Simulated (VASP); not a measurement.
# Al4C in VASP: notebook

The runs below take Al4C through single point, with PBE.

Program: VASP 6.6.1. These are calculated values, not measurements. Logs are shortened: lines on timing, memory, paths and dates and some standing lists are left out, and cuts for length are marked.

## Step 1: The cell of the first run

The cell holds a slab with vacuum, 5 atoms: a = 2.857 Å, b = 4.040 Å, c = 19.743 Å, α = 90.00°, β = 90.00°, γ = 90.00°.

## Step 2: Single point, PBE

File INCAR:

```
SYSTEM = Al4C
PREC     = Accurate       ! precision mode
ENCUT    = 520            ! plane-wave cutoff, eV
EDIFF    = 1E-6           ! SCF threshold, eV
ISMEAR   = 0              ! smearing method
SIGMA    = 0.1            ! smearing width, eV
LREAL    = .False.        ! projectors in reciprocal space
LASPH    = .True.         ! aspherical terms in the spheres
NELM     = 120            ! most SCF steps
ALGO     = Normal         ! electronic algorithm
ISIF     = 2              ! what is computed and relaxed
LWAVE    = .False.        ! write WAVECAR
LCHARG   = .False.        ! write CHGCAR
LDIPOL   = .True.       
IDIPOL   = 3            
DIPOL    = 0.5 0.5 0.345
GGA      = PE             ! functional
NBANDS   = 16             ! bands
GGA_COMPAT= .False.      
NELMDL   = -8
```

File KPOINTS:

```
regular mesh
0
Gamma
  9 7 1
  0 0 0
```

File POSCAR:

```
Al4C
1.0
    2.8567582919      0.0000000000      0.0000000000
    0.0000000000      4.0400663209      0.0000000000
    0.0000000000      0.0000000000     19.7432786534
Al C
4 1
Direct
    0.5000000000      0.5000000000      0.2026005949
    0.0000000000      0.0000000000      0.2749482111
    0.5000000000      0.5000000000      0.3495466412
    0.0000000000      0.0000000000      0.4175232897
    0.5000000000      0.1000000000      0.4801618839
```

Potentials or basis: VASP PAW PBE potentials, release 64 (Al, C).

Command:

```console
> cat potpaw_PBE.64/Al/POTCAR potpaw_PBE.64/C/POTCAR > POTCAR
> mpirun -np 1 vasp_std > vasp.out
```

OUTCAR:

```text
SYSTEM = Al4C
   PREC = Accurate
   ENCUT = 520
   EDIFF = 1E-6
   ISMEAR = 0
   LREAL = .False.
   LASPH = .True.
   NELM = 120
   ISIF = 2
   GGA = PE
   NELMDL = -8

 ion  position               nearest neighbor table
   1  0.500  0.500  0.203-   2 2.86   2 2.86   2 2.86   2 2.86   3 2.90
   2  0.000  0.000  0.275-   4 2.81   1 2.86   1 2.86   1 2.86   1 2.86   3 2.88   3 2.88   3 2.88
                             3 2.88
   3  0.500  0.500  0.350-   4 2.81   4 2.81   4 2.81   4 2.81   2 2.88   2 2.88   2 2.88   2 2.88
                             1 2.90
   4  0.000  0.000  0.418-   5 1.93   5 1.93   3 2.81   3 2.81   3 2.81   3 2.81   2 2.81
   5  0.500  0.100  0.480-   4 1.93   4 1.93

  LATTYP: Found a simple orthorhombic cell.
 ALAT       =     2.8567582919
 B/A-ratio  =     1.4142135624
 C/A-ratio  =     6.9110777448

  Lattice vectors:

 A1 = (   2.8567582919,   0.0000000000,   0.0000000000)
 A2 = (   0.0000000000,   4.0400663209,   0.0000000000)
 A3 = (   0.0000000000,   0.0000000000,  19.7432786534)

Analysis of symmetry for initial positions (statically):
=====================================================================
 Subroutine PRICEL returns:
 Original cell was already a primitive cell.

 Routine SETGRP: Setting up the symmetry group for a
 simple orthorhombic supercell.

 Subroutine GETGRP returns: Found  2 space group operations
 (whereof  2 operations were pure point group operations)
 out of a pool of  8 trial point group operations.

The static configuration has the point symmetry C_1h.

Analysis of symmetry for dynamics (positions and initial velocities):
=====================================================================
 Subroutine PRICEL returns:
 Original cell was already a primitive cell.

 Routine SETGRP: Setting up the symmetry group for a
 simple orthorhombic supercell.

 Subroutine GETGRP returns: Found  2 space group operations
 (whereof  2 operations were pure point group operations)
 out of a pool of  8 trial point group operations.

The dynamic configuration has the point symmetry C_1h.

 Subroutine INISYM returns: Found  2 space group operations
 (whereof  2 operations are pure point group operations),
 and found     1 'primitive' translations

----------------------------------------------------------------------------------------

                                     Primitive cell

  volume of cell :     227.8669

  direct lattice vectors                    reciprocal lattice vectors
     2.856758292  0.000000000  0.000000000     0.350047116  0.000000000  0.000000000
     0.000000000  4.040066321  0.000000000     0.000000000  0.247520689  0.000000000
     0.000000000  0.000000000 19.743278653     0.000000000  0.000000000  0.050650149

  length of vectors
     2.856758292  4.040066321 19.743278653     0.350047116  0.247520689  0.050650149

  position of ions in fractional coordinates (direct lattice)
     0.500000000  0.500000000  0.202600595
     0.000000000  0.000000000  0.274948211
     0.500000000  0.500000000  0.349546641
     0.000000000  0.000000000  0.417523290
     0.500000000  0.100000000  0.480161884

  ion indices of the primitive-cell ions
   primitive index   ion index
                 1           1
                 2           2
                 3           3
                 4           4
                 5           5

----------------------------------------------------------------------------------------

 KPOINTS: regular mesh

Automatic generation of k-mesh.
 Grid dimensions read from file:
 generate k-points for:    9    7    1

 Generating k-lattice:

  Cartesian coordinates                     Fractional coordinates (reciprocal lattice)
     0.038894124  0.000000000  0.000000000     0.111111111  0.000000000  0.000000000
     0.000000000  0.035360098  0.000000000     0.000000000  0.142857143  0.000000000
     0.000000000  0.000000000  0.050650149     0.000000000  0.000000000  1.000000000

  Length of vectors
     0.038894124  0.035360098  0.050650149

  Shift w.r.t. Gamma in fractional coordinates (k-lattice)
     0.000000000  0.000000000  0.000000000

 Subroutine IBZKPT returns following result:
 ===========================================

 Found     20 irreducible k-points:

 Following reciprocal coordinates:
            Coordinates               Weight
  0.000000  0.000000  0.000000      1.000000
  0.111111  0.000000  0.000000      2.000000
  0.222222  0.000000  0.000000      2.000000
  0.333333  0.000000  0.000000      2.000000
  0.444444  0.000000  0.000000      2.000000
  0.000000  0.142857  0.000000      2.000000
[... 12 lines left out ...]
  0.333333  0.428571  0.000000      4.000000
  0.444444  0.428571  0.000000      4.000000
   k-points           NKPTS =     20   k-points in BZ     NKDIM =     20   number of bands    NBANDS=     16
   number of dos      NEDOS =    301   number of ions     NIONS =      5
   total plane-waves  NPLWV = 108000
   dimension x,y,z NGX =    24 NGY =   30 NGZ =  150
   dimension x,y,z NGXF=    48 NGYF=   60 NGZF=  300
   ions per type =               4   1
   NGX,Y,Z   is equivalent  to a cutoff of  13.97, 12.34, 12.63 a.u.
   NGXF,Y,Z  is equivalent  to a cutoff of  27.93, 24.69, 25.26 a.u.
 SYSTEM =  Al4C
   PREC   = accura    normal or accurate (medium, high low for compatibility)
   ISTART =      0    job   : 0-new  1-cont  2-samecut
   ICHARG =      2    charge: 1-file 2-atom 10-const
   ISPIN  =      1    spin polarized calculation?
   LNONCOLLINEAR =      F non collinear calculations
   LSORBIT =      F    spin-orbit coupling
   LASPH  =      T    aspherical Exc in radial PAW
   ENCUT  =  520.0 eV  38.22 Ry    6.18 a.u.   5.31  7.51 36.71*2*pi/ulx,y,z
   NELM   =    120;   NELMIN=  2; NELMDL= -8     # of ELM steps
   EDIFF  = 0.1E-05   stopping-criterion for ELM
   LREAL  =      F    real-space projection
   EDIFFG = 0.1E-04   stopping-criterion for IOM
   NSW    =      0    number of steps for IOM
   IBRION =     -1    ionic relax: 0-MD 1-quasi-New 2-CG
   NFREE  =      0    steps in history (QN), initial steepest desc. (CG)
   ISIF   =      2    stress and relaxation
   ISYM   =      2    0-nonsym 1-usesym 2-fastsym
   POTIM  = 0.5000    time-step for ionic-motion
   TEBEG  =    0.0;   TEEND  =   0.0 temperature during run
   PSTRESS=    0.0 pullay stress
   NELECT =      16.0000    total number of electrons
   NUPDOWN=      -1.0000    fix difference up-down
   EMIN   =  10.00;   EMAX   =-10.00  energy-range for DOS
   EFERMI =   0.00;   METHOD = LEGACY
   ISMEAR =     0;   SIGMA  =   0.10  broadening in eV -4-tet -1-fermi 0-gaus
   EFERMI_NEDOS =   21; number of points for ismear=-14 and -15
   IALGO  =     38    algorithm
   IMIX   =      4    mixing-type and parameters
     AMIX     =   0.40;   BMIX     =  1.00
     AMIX_MAG =   1.60;   BMIX_MAG =  1.00
  volume/ion in A,a.u.               =      45.57       307.54
  Fermi-wavevector in a.u.,A,eV,Ry     =   0.675390  1.276301  6.206314  0.456151
  Thomas-Fermi vector in A             =   1.752391
   LORBIT       =      0    0 simple, 1 ext, 2 COOP (PROOUT), +10 PAW based schemes
   GGA     = PE    functional components
   LHFCALC =     F    Hartree Fock is set to
   AEXX    =    0.0000 exact exchange contribution
   IVDW    =     0    specifies the selected vdW correction
   LEPSILON=     F    determine dielectric tensor
   LRPA    =     F    only Hartree local field effects (RPA)
 non-spin polarized calculation
 Gauss-broadening in eV      SIGMA  =   0.10
  energy-cutoff  :      520.00
  volume of cell :      227.87
 maximum number of plane-waves:      6163
 NGX is ok and might be reduce to    24
   NGX = 11   NGY = 15   NGZ = 73

 number of electron      16.0000000 magnetization

 dipolmoment           0.000000      0.000000      0.176021 electrons x Angstroem

 Free energy of the ion-electron system (eV)
  ---------------------------------------------------
  ext. energy  EPLUGINS =         0.00000000
  ---------------------------------------------------
  free energy    TOTEN  =       -18.91090066 eV

  energy without entropy =      -18.90461454  energy(sigma->0) =      -18.90775760

 E-fermi :  -1.3151     XC(G=0):  -4.3634

 val. band max:       -1.4043913350   @ k =   0.2222   0.0000   0.0000
 cond. band min:      -1.3102323906   @ k =   0.1111   0.0000   0.0000
 fundamental gap:      0.0941589444
 Fermi energy:        -1.3151366406

 k-point     1 :       0.0000    0.0000    0.0000
  band No.  band energies     occupation
      1     -12.5925      2.00000
      2     -10.9614      2.00000
      3      -8.1953      2.00000
      4      -4.6466      2.00000
      5      -3.4918      2.00000
      6      -2.4121      2.00000
[... 8 lines left out ...]
     15       4.2887      0.00000
     16       4.8099      0.00000

 k-point     2 :       0.1111    0.0000    0.0000
  band No.  band energies     occupation
      1     -12.4154      2.00000
      2     -10.7559      2.00000
      3      -7.9904      2.00000
      4      -4.4484      2.00000
      5      -3.2955      2.00000
      6      -2.2818      2.00000
[... 8 lines left out ...]
     15       3.6511      0.00000
     16       4.5734      0.00000

 k-point     3 :       0.2222    0.0000    0.0000
  band No.  band energies     occupation
      1     -11.9072      2.00000
      2     -10.1417      2.00000
      3      -7.3839      2.00000
      4      -3.8755      2.00000
      5      -2.7809      2.00000
      6      -2.7095      2.00000
[... 8 lines left out ...]
     15       3.7190      0.00000
     16       4.1897      0.00000
[... 286 lines left out ...]
 k-point    19 :       0.3333    0.4286    0.0000
  band No.  band energies     occupation
      1     -10.8594      2.00000
      2      -7.6741      2.00000
      3      -6.4790      2.00000
      4      -5.2123      2.00000
      5      -4.2001      2.00000
      6      -3.7487      2.00000
[... 8 lines left out ...]
     15       2.7861      0.00000
     16       4.3909      0.00000

 k-point    20 :       0.4444    0.4286    0.0000
  band No.  band energies     occupation
      1     -10.2756      2.00000
      2      -6.2781      2.00000
      3      -5.3961      2.00000
      4      -4.9467      2.00000
      5      -4.1122      2.00000
      6      -3.6819      2.00000
[... 8 lines left out ...]
     15       2.8266      0.00000
     16       4.0998      0.00000

------------------------ aborting loop because EDIFF is reached ----------------------------------------

 vacuum level on the upper side and lower side of the slab       (xc-potential included)         1.327        -1.362

  FORCE on cell =-STRESS in cart. coord.  units (eV):
  Direction    XX          YY          ZZ          XY          YZ          ZX
  --------------------------------------------------------------------------------------
  -------------------------------------------------------------------------------------
  Total       -1.2123683     -0.3198758     -0.4170848      0.0000000      0.6833833      0.0000000
  in kB       -8.5244012     -2.2491100     -2.9326055      0.0000000      4.8050033      0.0000000
  external PRESSURE =      -4.5687056 kB  Pullay stress =       0.0000000 kB

 VOLUME and BASIS-vectors are now :
 -----------------------------------------------------------------------------
  energy-cutoff  :      520.00
  volume of cell :      227.87
      direct lattice vectors                 reciprocal lattice vectors
     2.856758292  0.000000000  0.000000000     0.350047116  0.000000000  0.000000000
     0.000000000  4.040066321  0.000000000     0.000000000  0.247520689  0.000000000
     0.000000000  0.000000000 19.743278653     0.000000000  0.000000000  0.050650149

 POSITION                                       TOTAL-FORCE (eV/Angst)
 -----------------------------------------------------------------------------------
      1.42838      2.02003      4.00000         0.000000      0.039888      0.213325
      0.00000      0.00000      5.42838         0.000000     -0.049591     -0.220938
      1.42838      2.02003      6.90120         0.000000     -0.106320      0.103567
      0.00000      0.00000      8.24328         0.000000     -0.345237     -0.096263
      1.42838      0.40401      9.47997         0.000000      0.461261      0.000310
 -----------------------------------------------------------------------------------
    total drift:                                0.000000      0.000021     -0.000042

  FREE ENERGIE OF THE ION-ELECTRON SYSTEM (eV)
  ---------------------------------------------------
  free  energy   TOTEN  =       -18.9109006562 eV

  energy  without entropy=      -18.9046145411  energy(sigma->0) =      -18.90775760

 vacuum level on the upper side and lower side of the slab         5.611         2.795
```

It took 73 s on 1 thread of Intel Xeon 6975P-C (Granite Rapids), shared host; peak memory 0.34 GiB.

What came out:

| Property | Result |
| --- | --- |
| Free energy | -18.9109 eV |
| Largest force | 0.461 eV/Å |
| Band gap on the k mesh | zero (band 8 reaches -0.89 eV, above the bottom of band 9 at -2.07 eV) |

Forces in eV/Å, atoms in the order of the input:
```
Al   0.000  0.040  0.213
Al   0.000 -0.050 -0.221
Al   0.000 -0.106  0.104
Al   0.000 -0.345 -0.096
C    0.000  0.461  0.000
```

Levels at points of the mesh, in eV from the Fermi level:
```tsv
k point	band 5	band 6	band 7	band 8	band 9	band 10	band 11	band 12
(0.00, 0.00, 0.00)	-2.18	-1.10	-0.71	-0.19	0.72	1.20	1.62	2.92
```

## Step 3: Single point, PBE

File INCAR:

```
  PREC = Accurate
  ENCUT = 520
  EDIFF = 1E-6
  ISMEAR = 0
  SIGMA = 0.1
  LREAL = F
  LASPH = T
  NELM = 120
  ALGO = Normal
  ISIF = 2
  LWAVE = F
  LCHARG = F
  LDIPOL = T
  IDIPOL = 3
  DIPOL = 0.5 0.5 0.336
  GGA = PE
  NBANDS = 16
  GGA_COMPAT = F
  NELMDL = -8
```

File KPOINTS:

```
Automatic mesh
0
Gamma
  9 7 1
```

POSCAR, as its differences from that of step 2:

```diff
@@ -12,2 +12,2 @@
     0.0000000000      0.0000000000      0.4175232897
-    0.5000000000      0.1000000000      0.4801618839
+    0.1666666667      0.5000000000      0.4339489780
```

Potentials or basis: VASP PAW PBE potentials, release 64 (Al, C).

Command:

```console
> cat potpaw_PBE.64/Al/POTCAR potpaw_PBE.64/C/POTCAR > POTCAR
> mpirun -np 1 vasp_std > vasp.out
```

It took 72 s on 1 thread of Intel Xeon 6975P-C (Granite Rapids), shared host; peak memory 0.34 GiB.

The run converged. Its results:

| Property | Result |
| --- | --- |
| Free energy | -20.6236 eV |
| Largest force | 1.346 eV/Å |
| Band gap on the k mesh | zero (band 8 reaches 0.52 eV, above the bottom of band 9 at -1.34 eV) |

Forces in eV/Å, atoms in the order of the input:
```
Al   0.106  0.000  0.409
Al  -0.184  0.000 -0.287
Al   0.966  0.000 -0.917
Al   0.458  0.000  0.789
C   -1.346  0.000  0.006
```

Levels at points of the mesh, in eV from the Fermi level:
```csv
k point,band 6,band 7,band 8,band 9,band 10,band 11
"(0.00, 0.00, 0.00)",-2.54,-1.35,0.03,0.65,1.26,1.97
```
